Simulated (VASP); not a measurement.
# AlN (P6_3mc) in VASP: vibrations by perturbation theory with PBEsol

Aim: the vibrations by perturbation theory of AlN with PBEsol.

Program: VASP 6.6.1. These are calculated values, not measurements. Logs are shortened: lines on timing, memory, paths and dates and some standing lists are left out, and cuts for length are marked.

## Step 1: The cell of the first run

It takes space group P6_3mc (No. 186, hexagonal). Conventional cell: a = 3.114 Å, b = 3.114 Å, c = 4.983 Å, α = 90.00°, β = 90.00°, γ = 120.00°. Within 2.5 Å of Al (site symmetry 3m) lie 4 N at 1.89 to 1.90 Å. Within 2.5 Å of N (site symmetry 3m) lie 4 Al at 1.89 to 1.90 Å.

## Step 2: Vibrations by perturbation theory, PBEsol

Contents of INCAR:

```
PREC = Accurate ; ENCUT = 600
EDIFF = 1E-8 ; ISMEAR = 0
SIGMA = 0.05 ; LREAL = F
LASPH = T ; NELM = 120
ALGO = Normal ; ISIF = 2
LWAVE = F ; LCHARG = F
GGA = PS ; IBRION = 8
NSW = 1 ; GGA_COMPAT = F
KPAR = 4
```

Contents of KPOINTS:

```
regular mesh
0
Gamma
  8 8 8
```

Contents of POSCAR:

```
AlN
1.0
   -3.1135599857      0.0000000000      0.0000000000
    0.0000000000      5.3928440876      0.0000000000
    1.5567799928     -2.6964220438     -4.9833504711
Al N
4 4
Direct
    0.9992449416      0.3325782749      0.9984898831
    0.4992449416      0.8325782749      0.9984898831
    0.2492449416      0.9159116082      0.4984898831
    0.7492449416      0.4159116082      0.4984898831
    0.8082550584      0.1415883918      0.6165101169
    0.3082550584      0.6415883918      0.6165101169
    0.0582550584      0.7249217251      0.1165101169
    0.5582550584      0.2249217251      0.1165101169
```

Potentials or basis: VASP PAW PBE potentials, release 64 (Al, N).

On the command line:

```
> cat potpaw_PBE.64/Al/POTCAR potpaw_PBE.64/N/POTCAR > POTCAR
> mpirun -np 4 vasp_std > vasp.out
```

OUTCAR:

```text
PREC = Accurate
   ENCUT = 600
   EDIFF = 1E-8
   ISMEAR = 0
   LREAL = F
   LASPH = T
   NELM = 120
   ISIF = 2
   GGA = PS
   IBRION = 8
   NSW = 1

 ion  position               nearest neighbor table
   1  0.999  0.333  0.998-   7 1.89   8 1.89   8 1.89   5 1.90   3 3.07   4 3.07   3 3.07   4 3.07
                             4 3.07   3 3.07   2 3.11   2 3.11   2 3.11   2 3.11
   2  0.499  0.833  0.998-   8 1.89   7 1.89   7 1.89   6 1.90   4 3.07   3 3.07   3 3.07   4 3.07
                             3 3.07   4 3.07   1 3.11   1 3.11   1 3.11   1 3.11
   3  0.249  0.916  0.498-   6 1.89   5 1.89   5 1.89   7 1.90   2 3.07   1 3.07   2 3.07   1 3.07
                             1 3.07   2 3.07   4 3.11   4 3.11   4 3.11   4 3.11
   4  0.749  0.416  0.498-   5 1.89   6 1.89   6 1.89   8 1.90   1 3.07   2 3.07   1 3.07   2 3.07
                             2 3.07   1 3.07   3 3.11   3 3.11   3 3.11   3 3.11
   5  0.808  0.142  0.617-   4 1.89   3 1.89   3 1.89   1 1.90
   6  0.308  0.642  0.617-   3 1.89   4 1.89   4 1.89   2 1.90
   7  0.058  0.725  0.117-   1 1.89   2 1.89   2 1.89   3 1.90
   8  0.558  0.225  0.117-   2 1.89   1 1.89   1 1.89   4 1.90

  LATTYP: Found a body centered orthorhombic cell.
 ALAT       =     3.1135599857
 B/A-ratio  =     1.7320508076
 C/A-ratio  =     3.2010627667

  Lattice vectors:

 A1 = (  -1.5567799928,   2.6964220438,   4.9833504711)
 A2 = (   1.5567799929,  -2.6964220438,   4.9833504711)
 A3 = (   1.5567799928,   2.6964220438,  -4.9833504711)

Analysis of symmetry for initial positions (statically):
=====================================================================
 Subroutine PRICEL returns following result:

  LATTYP: Found a hexagonal cell.
 ALAT       =     3.1135599857
 C/A-ratio  =     1.6005313834

  Lattice vectors:

 A1 = (   3.1135599857,  -0.0000000000,   0.0000000000)
 A2 = (  -1.5567799929,  -2.6964220438,   0.0000000000)
 A3 = (  -0.0000000000,   0.0000000000,  -4.9833504711)

   2 primitive cells build up your supercell.

 Routine SETGRP: Setting up the symmetry group for a
[... 834 lines left out ...]
     5.60325 -0.00000 -0.00000
     0.00000  5.60422  0.04628
    -0.00000 -0.03785-12.40295

 INTERNAL STRAIN TENSOR FOR ION    8 for displacements in x,y,z  (eV/Angst):
          X           Y           Z          XY          YZ          ZX
  --------------------------------------------------------------------------------
  x     0.00000     0.00000    -0.00000    10.61996     0.00000     5.36628
  y    10.64858   -10.64771    -0.00018     0.00000     5.38608    -0.00000
  z     5.60325     5.60422   -12.40295    -0.00000     0.03785    -0.00000

 SECOND DERIVATIVES (NOT SYMMETRIZED)
 ------------------------------------
               1X          1Y          1Z          2X          2Y          2Z          3X          3Y          3Z          4X          4Y          4Z          5X          5Y          5Z          6X          6Y          6Z          7X          7Y          7Z          8X          8Y          8Z
  1X   -16.429393   -0.000000   -0.000000    0.732651    0.000000   -0.000000    0.333145   -0.000000    0.000000    0.333186    0.000000    0.000000    1.444345    0.000000    0.000000   -0.006098   -0.000000   -0.000000    1.375328   -0.000000    0.000000   12.216836    0.000000    0.000000
  1Y    -0.000000  -22.823548   -0.806673    0.000000    7.127236    0.806325   -0.000000    0.333639   -3.663138    0.000000    0.332461    3.663383    0.000000    1.756056    1.065549   -0.000000   -0.318512   -1.065908   -0.000000    7.143716   -2.179361    0.000000    6.448952    2.179823
  1Z    -0.000000   -0.805977  -20.194816   -0.000000    0.805812   -0.702287    0.000000   -3.662446    4.168025    0.000000    3.661853    4.166053    0.000000    0.325439    7.562159   -0.000000   -0.326822   -1.169348    0.000000   -2.124394    1.528281    0.000000    2.126535    4.641935
  2X     0.732651    0.000000   -0.000000  -16.429393   -0.000000   -0.000000    0.333186    0.000000    0.000000    0.333145   -0.000000    0.000000   -0.006098   -0.000000   -0.000000    1.444345    0.000000    0.000000   12.216836    0.000000    0.000000    1.375328   -0.000000    0.000000
  2Y     0.000000    7.127236    0.806325   -0.000000  -22.823548   -0.806673    0.000000    0.332461    3.663383   -0.000000    0.333639   -3.663138   -0.000000   -0.318512   -1.065908    0.000000    1.756056    1.065549    0.000000    6.448952    2.179823   -0.000000    7.143716   -2.179361
  2Z    -0.000000    0.805812   -0.702287   -0.000000   -0.805977  -20.194816    0.000000    3.661853    4.166053    0.000000   -3.662446    4.168025   -0.000000   -0.326822   -1.169348    0.000000    0.325439    7.562159    0.000000    2.126535    4.641935    0.000000   -2.124394    1.528281
  3X     0.333186   -0.000000    0.000000    0.333145    0.000000    0.000000  -16.429393    0.000000   -0.000000    0.732651   -0.000000   -0.000000   12.216836   -0.000000    0.000000    1.375328    0.000000    0.000000    1.444345   -0.000000    0.000000   -0.006098    0.000000   -0.000000
  3Y    -0.000000    0.332461   -3.663383    0.000000    0.333639    3.663138    0.000000  -22.823548    0.806673   -0.000000    7.127236   -0.806325   -0.000000    6.448952   -2.179823    0.000000    7.143716    2.179361   -0.000000    1.756056   -1.065549    0.000000   -0.318512    1.065908
  3Z     0.000000   -3.661853    4.166053    0.000000    3.662446    4.168025   -0.000000    0.805977  -20.194816   -0.000000   -0.805812   -0.702287    0.000000   -2.126535    4.641935    0.000000    2.124394    1.528281    0.000000   -0.325439    7.562159   -0.000000    0.326822   -1.169348
  4X     0.333145    0.000000    0.000000    0.333186   -0.000000    0.000000    0.732651   -0.000000   -0.000000  -16.429393    0.000000   -0.000000    1.375328    0.000000    0.000000   12.216836   -0.000000    0.000000   -0.006098    0.000000   -0.000000    1.444345   -0.000000    0.000000
  4Y     0.000000    0.333639    3.663138   -0.000000    0.332461   -3.663383   -0.000000    7.127236   -0.806325    0.000000  -22.823548    0.806673    0.000000    7.143716    2.179361   -0.000000    6.448952   -2.179823    0.000000   -0.318512    1.065908   -0.000000    1.756056   -1.065549
  4Z     0.000000    3.662446    4.168025    0.000000   -3.661853    4.166053   -0.000000   -0.805812   -0.702287   -0.000000    0.805977  -20.194816    0.000000    2.124394    1.528281    0.000000   -2.126535    4.641935   -0.000000    0.326822   -1.169348    0.000000   -0.325439    7.562159
  5X     1.443996    0.000000    0.000000   -0.007151   -0.000000   -0.000000   12.216643   -0.000000    0.000000    1.376297    0.000000    0.000000  -16.937213   -0.000000   -0.000000    1.195298    0.000000   -0.000000    0.355483   -0.000000    0.000000    0.356648    0.000000    0.000000
  5Y     0.000000    1.755461    0.327986   -0.000000   -0.320975   -0.327606   -0.000000    6.453115   -2.126036    0.000000    7.136136    2.125682   -0.000000  -20.313033   -0.047371    0.000000    4.580238    0.047750   -0.000000    0.355073   -1.708391    0.000000    0.353983    1.707986
  5Z     0.000000    1.062373    7.557156   -0.000000   -1.062097   -1.172978    0.000000   -2.179573    4.645817    0.000000    2.179373    1.529042   -0.000000   -0.045823  -19.220618   -0.000000    0.046285   -0.236087    0.000000   -1.708668    3.449221    0.000000    1.708129    3.448446
  6X    -0.007151   -0.000000   -0.000000    1.443996    0.000000    0.000000    1.376297    0.000000    0.000000   12.216643   -0.000000    0.000000    1.195298    0.000000   -0.000000  -16.937213   -0.000000   -0.000000    0.356648    0.000000    0.000000    0.355483   -0.000000    0.000000
  6Y    -0.000000   -0.320975   -0.327606    0.000000    1.755461    0.327986    0.000000    7.136136    2.125682   -0.000000    6.453115   -2.126036    0.000000    4.580238    0.047750   -0.000000  -20.313033   -0.047371    0.000000    0.353983    1.707986   -0.000000    0.355073   -1.708391
  6Z    -0.000000   -1.062097   -1.172978    0.000000    1.062373    7.557156    0.000000    2.179373    1.529042    0.000000   -2.179573    4.645817   -0.000000    0.046285   -0.236087   -0.000000   -0.045823  -19.220618    0.000000    1.708129    3.448446    0.000000   -1.708668    3.449221
  7X     1.376297   -0.000000    0.000000   12.216643    0.000000    0.000000    1.443996   -0.000000    0.000000   -0.007151    0.000000   -0.000000    0.356648   -0.000000    0.000000    0.355483    0.000000    0.000000  -16.937213    0.000000   -0.000000    1.195298   -0.000000   -0.000000
  7Y    -0.000000    7.136136   -2.125682    0.000000    6.453115    2.126036   -0.000000    1.755461   -0.327986    0.000000   -0.320975    0.327606   -0.000000    0.353983   -1.707986    0.000000    0.355073    1.708391    0.000000  -20.313033    0.047371   -0.000000    4.580238   -0.047750
  7Z     0.000000   -2.179373    1.529042    0.000000    2.179573    4.645817    0.000000   -1.062373    7.557156   -0.000000    1.062097   -1.172978    0.000000   -1.708129    3.448446    0.000000    1.708668    3.449221   -0.000000    0.045823  -19.220618   -0.000000   -0.046285   -0.236087
  8X    12.216643    0.000000    0.000000    1.376297   -0.000000    0.000000   -0.007151    0.000000   -0.000000    1.443996   -0.000000    0.000000    0.355483    0.000000    0.000000    0.356648   -0.000000    0.000000    1.195298   -0.000000   -0.000000  -16.937213    0.000000   -0.000000
  8Y     0.000000    6.453115    2.126036   -0.000000    7.136136   -2.125682    0.000000   -0.320975    0.327606   -0.000000    1.755461   -0.327986    0.000000    0.355073    1.708391   -0.000000    0.353983   -1.707986   -0.000000    4.580238   -0.047750    0.000000  -20.313033    0.047371
  8Z     0.000000    2.179573    4.645817    0.000000   -2.179373    1.529042   -0.000000    1.062097   -1.172978    0.000000   -1.062373    7.557156    0.000000    1.708668    3.449221    0.000000   -1.708129    3.448446   -0.000000   -0.046285   -0.236087   -0.000000    0.045823  -19.220618

 Eigenvectors and eigenvalues of the dynamical matrix
 ----------------------------------------------------

   1 f  =   21.558966 THz   135.458981 2PiTHz  719.129713 cm-1    89.160681 meV
             X         Y         Z           dx          dy          dz
     -1.556780 -0.898807 -4.975825    -0.000000    0.001014   -0.041166
     -0.000000  1.797615 -4.975825     0.000000   -0.001014    0.041166
     -0.000000  3.595229 -2.484150     0.000000   -0.091324    0.014465
     -1.556780  0.898807 -2.484150    -0.000000    0.091324   -0.014465
     -1.556780 -0.898807 -3.072286    -0.000000   -0.621107   -0.030919
      0.000000  1.797615 -3.072286     0.000000    0.621107    0.030919
      0.000000  3.595229 -0.580611    -0.000000   -0.034030   -0.319166
     -1.556780  0.898807 -0.580611     0.000000    0.034030    0.319166
[... 243 lines left out ...]
  24 f/i=    0.002040 THz     0.012817 2PiTHz    0.068041 cm-1     0.008436 meV
             X         Y         Z           dx          dy          dz
     -1.556780 -0.898807 -4.975825     0.000000    0.405668    0.000001
     -0.000000  1.797615 -4.975825     0.000000    0.405668    0.000001
     -0.000000  3.595229 -2.484150     0.000000    0.405668   -0.000001
     -1.556780  0.898807 -2.484150     0.000000    0.405668   -0.000001
     -1.556780 -0.898807 -3.072286     0.000000    0.292290   -0.000000
      0.000000  1.797615 -3.072286     0.000000    0.292290   -0.000000
      0.000000  3.595229 -0.580611     0.000000    0.292290    0.000000
     -1.556780  0.898807 -0.580611     0.000000    0.292290    0.000000

--------------------------------------------------------------------------------------------------------

 ELASTIC MODULI CONTR FROM IONIC RELAXATION (kBar)
 Direction    XX          YY          ZZ          XY          YZ          ZX
 --------------------------------------------------------------------------------
 XX        -733.5312    352.4693    421.9254     -0.0000     -0.0000      0.0000
 YY         352.4693   -734.0293    422.5526      0.0000      0.0000      0.0000
 ZZ         421.9254    422.5526   -935.1200     -0.0000     -0.0000     -0.0000
 XY          -0.0000      0.0000     -0.0000   -530.6466     -0.0000      0.0000
 YZ          -0.0000      0.0000     -0.0000     -0.0000   -148.7057      0.0000
 ZX           0.0000      0.0000     -0.0000      0.0000      0.0000   -144.8375
 --------------------------------------------------------------------------------
```

Run time: 9 min. Hardware: 4 MPI ranks of Intel Xeon 6975P-C (Granite Rapids), shared host; peak memory 1.1 GiB.

Results:

```
Highest phonon frequency at Γ, LO-TO splitting left out : 719 cm⁻¹
```

Phonon frequencies in cm⁻¹ (negative: imaginary):
```csv
q point,frequencies
"(0.000, 0.000, 0.000)",0 0 0 235 235 264 264 292 292 543 566 566 609 655 655 663 663 666 666 666 666 715 719 719
```
